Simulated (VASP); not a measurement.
Here is a VASP 6.6.1 calculation.

File INCAR:

```
PREC = Accurate
ENCUT = 700
EDIFF = 1E-6
ISMEAR = -1
SIGMA = 0.1
LREAL = F
LASPH = T
NELM = 120
ALGO = Normal
ISIF = 2
LWAVE = F
LCHARG = F
GGA = RP
NBANDS = 20
GGA_COMPAT = F
```

File KPOINTS:

```
Automatic mesh
0
Gamma
  6 6 6
```

The input POSCAR:

```
CdO
1.0
    3.3226950000      0.0000000000      0.0000000000
    1.6613475000      2.8775382790      0.0000000000
    1.6613475000      0.9591794263      2.7129691070
Cd O
1 1
Direct
    0.0000000000      0.0000000000      0.0000000000
    0.5000000000      0.5000000000      0.5000000000
```

Potentials or basis: VASP PAW PBE potentials, release 64 (Cd_sv_GW, O).

Run with:

```bash
$ cat potpaw_PBE.64/Cd_sv_GW/POTCAR potpaw_PBE.64/O/POTCAR > POTCAR
$ mpirun -np 1 vasp_std > vasp.out
```

Question: Predict the pressure.

Answer: 10.5 GPa.

Question: Predict the band gap on the k mesh.

Answer: Zero (bands 13 and 14 overlap by 0.33 eV).

Caveat: the k points lie up to 0.39 Å⁻¹ apart; semilocal functionals underestimate gaps, and a narrow one can read as zero; the PAW data sets were made with another functional, which shifts forces and pressure a little.

The RPBE single point behind this (2 atoms in its input) needed 14 s of wall time on one MPI rank of AMD EPYC 7R43 (Zen 3). The host was shared, so the time is rough.
